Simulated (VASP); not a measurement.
# Re (P6_3/mmc) in VASP: relaxation of shape and atoms at fixed volume with r2SCAN

Aim: the relaxation of shape and atoms at fixed volume of Re with r2SCAN.

Everything below comes from runs of VASP 6.6.1. Logs are shortened: lines on timing, memory, paths and dates and some standing lists are left out, and cuts for length are marked.

**1. The cell of the first run**

It takes space group P6_3/mmc (No. 194, hexagonal). Conventional cell: a = 2.812 Å, b = 2.812 Å, c = 4.550 Å, α = 90.00°, β = 90.00°, γ = 120.00°. Within 3.7 Å of Re (site symmetry -6m2) lie 12 Re at 2.79 to 2.81 Å.

**2. Relaxation of shape and atoms at fixed volume, r2SCAN (15.58 Å³/atom)**

The input, POSCAR:

```
Re
1.0
    2.8121189744      0.0000000000      0.0000000000
   -1.4060594872      2.4353664703      0.0000000000
    0.0000000000      0.0000000000      4.5497714758
Re
2
Direct
    0.3333333333      0.6666666667      0.2500000000
    0.6666666667      0.3333333333      0.7500000000
```

The input, INCAR.step1:

```
PREC = Accurate ; ENCUT = 600
ISMEAR = 0 ; SIGMA = 0.1
LREAL = False ; LASPH = True
NELM = 80 ; GGA = PE
ALGO = Normal ; EDIFF = 1E-4
LWAVE = True ; LCHARG = False
```

The input, INCAR.step2:

```
PREC = Accurate ; ENCUT = 600
EDIFF = 1E-6 ; ISMEAR = 0
SIGMA = 0.1 ; LREAL = False
LASPH = True ; NELM = 80
ALGO = Normal ; ISIF = 4
LWAVE = False ; LCHARG = False
METAGGA = R2SCAN ; LMIXTAU = True
IBRION = 2 ; NSW = 50
EDIFFG = -0.01 ; ISTART = 1
```

The input, KPOINTS:

```
regular mesh
0
Gamma
  18 18 10
```

Potentials or basis: VASP PAW PBE potentials, release 64 (Re).

Launch:

```bash
cat potpaw_PBE.64/Re/POTCAR > POTCAR
cp INCAR.step1 INCAR
mpirun -np 1 vasp_std > vasp.out
cp INCAR.step2 INCAR
mpirun -np 1 vasp_std > vasp.out
```

OUTCAR:

```text
PREC = Accurate
   ENCUT = 600
   EDIFF = 1E-6
   ISMEAR = 0
   LREAL = False
   LASPH = True
   NELM = 80
   ISIF = 4
   METAGGA = R2SCAN
   IBRION = 2
   NSW = 50
   EDIFFG = -0.01
   ISTART = 1

 ion  position               nearest neighbor table
   1  0.333  0.667  0.250-   2 2.79   2 2.79   2 2.79   2 2.79   2 2.79   2 2.79
   2  0.667  0.333  0.750-   1 2.79   1 2.79   1 2.79   1 2.79   1 2.79   1 2.79

  LATTYP: Found a hexagonal cell.
 ALAT       =     2.8121189744
 C/A-ratio  =     1.6179157131

  Lattice vectors:

 A1 = (   2.8121189744,   0.0000000000,   0.0000000000)
 A2 = (  -1.4060594872,   2.4353664703,   0.0000000000)
 A3 = (   0.0000000000,   0.0000000000,   4.5497714758)

Analysis of symmetry for initial positions (statically):
=====================================================================
 Subroutine PRICEL returns:
 Original cell was already a primitive cell.

 Routine SETGRP: Setting up the symmetry group for a
 hexagonal supercell.

 Subroutine GETGRP returns: Found 24 space group operations
 (whereof 12 operations were pure point group operations)
 out of a pool of 24 trial point group operations.

The static configuration has the point symmetry D_3d.
 The point group associated with its full space group is D_6h.

Analysis of symmetry for dynamics (positions and initial velocities):
=====================================================================
 Subroutine PRICEL returns:
 Original cell was already a primitive cell.

 Routine SETGRP: Setting up the symmetry group for a
 hexagonal supercell.

 Subroutine GETGRP returns: Found 24 space group operations
 (whereof 12 operations were pure point group operations)
 out of a pool of 24 trial point group operations.

The dynamic configuration has the point symmetry D_3d.
 The point group associated with its full space group is D_6h.

 Subroutine INISYM returns: Found 24 space group operations
 (whereof 12 operations are pure point group operations),
 and found     1 'primitive' translations

----------------------------------------------------------------------------------------

                                     Primitive cell

  volume of cell :      31.1593

  direct lattice vectors                    reciprocal lattice vectors
     2.812118974  0.000000000  0.000000000     0.355603731  0.205307910  0.000000000
    -1.406059487  2.435366470  0.000000000     0.000000000  0.410615820  0.000000000
     0.000000000  0.000000000  4.549771476     0.000000000  0.000000000  0.219791259

  length of vectors
     2.812118974  2.812118974  4.549771476     0.410615820  0.410615820  0.219791259

  position of ions in fractional coordinates (direct lattice)
     0.333333333  0.666666667  0.250000000
     0.666666667  0.333333333  0.750000000

  ion indices of the primitive-cell ions
   primitive index   ion index
                 1           1
                 2           2

----------------------------------------------------------------------------------------

 KPOINTS: regular mesh

Automatic generation of k-mesh.
 Grid dimensions read from file:
 generate k-points for:   18   18   10

 Generating k-lattice:

  Cartesian coordinates                     Fractional coordinates (reciprocal lattice)
     0.019755763  0.011405995  0.000000000     0.055555556  0.000000000  0.000000000
     0.000000000  0.022811990  0.000000000     0.000000000  0.055555556  0.000000000
     0.000000000  0.000000000  0.021979126     0.000000000  0.000000000  0.100000000

  Length of vectors
     0.022811990  0.022811990  0.021979126

  Shift w.r.t. Gamma in fractional coordinates (k-lattice)
     0.000000000  0.000000000  0.000000000

 Subroutine IBZKPT returns following result:
 ===========================================

 Found    222 irreducible k-points:

 Following reciprocal coordinates:
            Coordinates               Weight
  0.000000  0.000000  0.000000      1.000000
  0.055556  0.000000  0.000000      6.000000
  0.111111  0.000000  0.000000      6.000000
  0.166667  0.000000  0.000000      6.000000
  0.222222  0.000000  0.000000      6.000000
  0.277778  0.000000  0.000000      6.000000
[... 16 lines left out ...]
  0.333333  0.111111  0.000000     12.000000
  0.388889  0.111111  0.000000     12.000000
 [... further k-points ...]
   k-points           NKPTS =    222   k-points in BZ     NKDIM =    222   number of bands    NBANDS=     11
   number of dos      NEDOS =    301   number of ions     NIONS =      2
   total plane-waves  NPLWV =  20736
   dimension x,y,z NGX =    24 NGY =   24 NGZ =   36
   dimension x,y,z NGXF=    48 NGYF=   48 NGZF=   72
   ions per type =               2
   NGX,Y,Z   is equivalent  to a cutoff of  14.19, 14.19, 13.15 a.u.
   NGXF,Y,Z  is equivalent  to a cutoff of  28.38, 28.38, 26.31 a.u.
 SYSTEM =  unknown system
   PREC   = accura    normal or accurate (medium, high low for compatibility)
   ISTART =      1    job   : 0-new  1-cont  2-samecut
   ICHARG =      0    charge: 1-file 2-atom 10-const
   ISPIN  =      1    spin polarized calculation?
   LNONCOLLINEAR =      F non collinear calculations
   LSORBIT =      F    spin-orbit coupling
   LASPH  =      T    aspherical Exc in radial PAW
   ENCUT  =  600.0 eV  44.10 Ry    6.64 a.u.   5.62  5.62  9.09*2*pi/ulx,y,z
   NELM   =     80;   NELMIN=  2; NELMDL=  0     # of ELM steps
   EDIFF  = 0.1E-05   stopping-criterion for ELM
   LREAL  =      F    real-space projection
   EDIFFG = -.1E-01   stopping-criterion for IOM
   NSW    =     50    number of steps for IOM
   IBRION =      2    ionic relax: 0-MD 1-quasi-New 2-CG
   NFREE  =      1    steps in history (QN), initial steepest desc. (CG)
   ISIF   =      4    stress and relaxation
   ISYM   =      2    0-nonsym 1-usesym 2-fastsym
   POTIM  = 0.5000    time-step for ionic-motion
   TEBEG  =    0.0;   TEEND  =   0.0 temperature during run
   PSTRESS=    0.0 pullay stress
   NELECT =      14.0000    total number of electrons
   NUPDOWN=      -1.0000    fix difference up-down
   EMIN   =  10.00;   EMAX   =-10.00  energy-range for DOS
   EFERMI =   0.00;   METHOD = LEGACY
   ISMEAR =     0;   SIGMA  =   0.10  broadening in eV -4-tet -1-fermi 0-gaus
   EFERMI_NEDOS =   21; number of points for ismear=-14 and -15
   IALGO  =     38    algorithm
   IMIX   =      4    mixing-type and parameters
     AMIX     =   0.40;   BMIX     =  1.00
     AMIX_MAG =   1.60;   BMIX_MAG =  1.00
  volume/ion in A,a.u.               =      15.58       105.14
  Fermi-wavevector in a.u.,A,eV,Ry     =   1.253877  2.369484 21.391186  1.572208
  Thomas-Fermi vector in A             =   2.387709
   LORBIT       =      0    0 simple, 1 ext, 2 COOP (PROOUT), +10 PAW based schemes
   METAGGA = R2SCAN    functional components
   LHFCALC =     F    Hartree Fock is set to
   AEXX    =    0.0000 exact exchange contribution
   IVDW    =     0    specifies the selected vdW correction
   LEPSILON=     F    determine dielectric tensor
   LRPA    =     F    only Hartree local field effects (RPA)
 conjugate gradient relaxation of ions
 non-spin polarized calculation
 Gauss-broadening in eV      SIGMA  =   0.10
  energy-cutoff  :      600.00
  volume of cell :       31.16
 maximum number of plane-waves:      1087
 NGX is ok and might be reduce to    24

--------------------------------------- Ionic step        1  -------------------------------------------

 number of electron      14.0000000 magnetization

 Free energy of the ion-electron system (eV)
  ---------------------------------------------------
  ext. energy  EPLUGINS =         0.00000000
  ---------------------------------------------------
  free energy    TOTEN  =      -104.78995383 eV

  energy without entropy =     -104.78179725  energy(sigma->0) =     -104.78587554

------------------------ aborting loop because EDIFF is reached ----------------------------------------

  FORCE on cell =-STRESS in cart. coord.  units (eV):
  Direction    XX          YY          ZZ          XY          YZ          ZX
  --------------------------------------------------------------------------------------
  -------------------------------------------------------------------------------------
  Total       -3.8984464     -3.8984464     -3.9442854     -0.0000000      0.0000000      0.0000000
  in kB     -200.4539218   -200.4539218   -202.8109125     -0.0000000      0.0000000      0.0000000
  external PRESSURE =    -201.2395853 kB  Pullay stress =       0.0000000 kB

 VOLUME and BASIS-vectors are now :
 -----------------------------------------------------------------------------
  energy-cutoff  :      600.00
  volume of cell :       31.16
      direct lattice vectors                 reciprocal lattice vectors
     2.812118974  0.000000000  0.000000000     0.355603731  0.205307910  0.000000000
    -1.406059487  2.435366470  0.000000000     0.000000000  0.410615820  0.000000000
     0.000000000  0.000000000  4.549771476     0.000000000  0.000000000  0.219791259
[... 37 lines left out ...]
 POSITION                                       TOTAL-FORCE (eV/Angst)
 -----------------------------------------------------------------------------------
     -0.00000      1.62418      1.13660        -0.000000     -0.000000     -0.000000
      1.40658      0.81209      3.40981         0.000000      0.000000      0.000000
 -----------------------------------------------------------------------------------
    total drift:                               -0.000000      0.000000     -0.000000

  FREE ENERGIE OF THE ION-ELECTRON SYSTEM (eV)
  ---------------------------------------------------
  free  energy   TOTEN  =      -104.7899531844 eV

  energy  without entropy=     -104.7817960833  energy(sigma->0) =     -104.78587463

--------------------------------------- Ionic step        3  -------------------------------------------

 number of electron      14.0000000 magnetization

 Free energy of the ion-electron system (eV)
  ---------------------------------------------------
  ext. energy  EPLUGINS =         0.00000000
  ---------------------------------------------------
  free energy    TOTEN  =      -104.78996242 eV

  energy without entropy =     -104.78180408  energy(sigma->0) =     -104.78588325

 E-fermi :   6.9821     XC(G=0): -14.6372

 val. band max:        6.9744113657   @ k =   0.3333   0.1667   0.4000
 cond. band min:       6.9829430740   @ k =   0.2778   0.1667   0.5000
 fundamental gap:      0.0085317083
 Fermi energy:         6.9820806948

 k-point     1 :       0.0000    0.0000    0.0000
  band No.  band energies     occupation
      1      -2.9501      2.00000
      2       0.4839      2.00000
      3       5.4795      2.00000
      4       5.5240      2.00000
      5       5.5240      2.00000
      6       6.3069      2.00000
      7       6.3069      2.00000
      8       7.2205      0.00075
      9       7.2205      0.00075
     10       7.4192      0.00000
     11      10.2509      0.00000

 k-point     2 :       0.0556    0.0000    0.0000
  band No.  band energies     occupation
      1      -2.8255      2.00000
      2       0.6007      2.00000
      3       5.1507      2.00000
      4       5.6357      2.00000
      5       5.8109      2.00000
      6       6.2187      2.00000
      7       6.4121      2.00000
      8       6.8906      1.80430
      9       7.1275      0.03976
     10       7.2118      0.00116
     11      10.3111      0.00000
[... 295 lines left out ...]
 k-point    24 :       0.3889    0.1111    0.0000
  band No.  band energies     occupation
      1       1.4770      2.00000
      2       1.6900      2.00000
      3       2.0524      2.00000
      4       4.6344      2.00000
      5       5.0314      2.00000
      6       5.6321      2.00000
      7       6.3598      2.00000
      8      10.0574      0.00000
      9      10.6372      0.00000
     10      10.8902      0.00000
     11      12.3742      0.00000

 [... further k-points ...]

------------------------ aborting loop because EDIFF is reached ----------------------------------------

  FORCE on cell =-STRESS in cart. coord.  units (eV):
  Direction    XX          YY          ZZ          XY          YZ          ZX
  --------------------------------------------------------------------------------------
  -------------------------------------------------------------------------------------
  Total       -3.9171062     -3.9171062     -3.9102042     -0.0000000      0.0000000     -0.0000000
  in kB     -201.4133853   -201.4133853   -201.0584915     -0.0000000      0.0000000     -0.0000000
  external PRESSURE =    -201.2950874 kB  Pullay stress =       0.0000000 kB

 VOLUME and BASIS-vectors are now :
 -----------------------------------------------------------------------------
  energy-cutoff  :      600.00
  volume of cell :       31.16
      direct lattice vectors                 reciprocal lattice vectors
     2.812590938  0.000000000  0.000000000     0.355544060  0.205273459  0.000000000
    -1.406295469  2.435775203 -0.000000000     0.000000000  0.410546917  0.000000000
     0.000000000  0.000000000  4.548244666    -0.000000000  0.000000000  0.219865041

 POSITION                                       TOTAL-FORCE (eV/Angst)
 -----------------------------------------------------------------------------------
     -0.00000      1.62385      1.13706         0.000000      0.000000      0.000000
      1.40630      0.81193      3.41118        -0.000000     -0.000000      0.000000
 -----------------------------------------------------------------------------------
    total drift:                               -0.000000      0.000000     -0.000000

  FREE ENERGIE OF THE ION-ELECTRON SYSTEM (eV)
  ---------------------------------------------------
  free  energy   TOTEN  =      -104.7899624196 eV

  energy  without entropy=     -104.7818040771  energy(sigma->0) =     -104.78588325

 reached required accuracy - stopping structural energy minimisation
```

Run time: 8.3 min. Hardware: 1 thread of Intel Xeon 8259CL, shared host; peak memory 0.24 GiB.

Results:

| Quantity | Value |
| --- | --- |
| Free energy | -104.7900 eV |
| Energy gained by relaxing | 0.0 meV/atom |
| Ionic steps | 3 |
| Pressure after relaxing | -20.1 GPa |
| Band gap on the k mesh | zero (bands 7 and 8 overlap by 2.90 eV) |

Final structure:
```
Re
1.0
     2.81259    0.00000    0.00000
    -1.40630    2.43578    0.00000
     0.00000    0.00000    4.54824
Re
2
Direct
  0.33333 0.66667 0.25000
  0.66667 0.33333 0.75000
```

Levels at points of the mesh, in eV from the Fermi level:
| k point | band 3 | band 4 | band 5 | band 6 | band 7 | band 8 | band 9 | band 10 | band 11 |
| --- | --- | --- | --- | --- | --- | --- | --- | --- | --- |
| (0.00, 0.00, 0.00) | -1.50 | -1.46 | -1.46 | -0.68 | -0.68 | 0.24 | 0.24 | 0.44 | 3.27 |
| (0.50, 0.00, 0.00) | -5.05 | -1.83 | -1.79 | -1.35 | -0.60 | 3.80 | 4.17 | 4.29 | 5.78 |
| (0.00, 0.00, 0.50) | -2.33 | -2.33 | -1.58 | -1.58 | -1.58 | -1.58 | 2.46 | 2.46 | 2.46 |
| (0.50, 0.00, 0.50) | -3.93 | -3.93 | 0.44 | 0.44 | 0.80 | 0.80 | 4.09 | 4.09 | 4.57 |

Caveat: the PAW data sets were made with another functional, which shifts forces and pressure a little; spin-orbit coupling is left out, which moves the levels of the heavy elements.
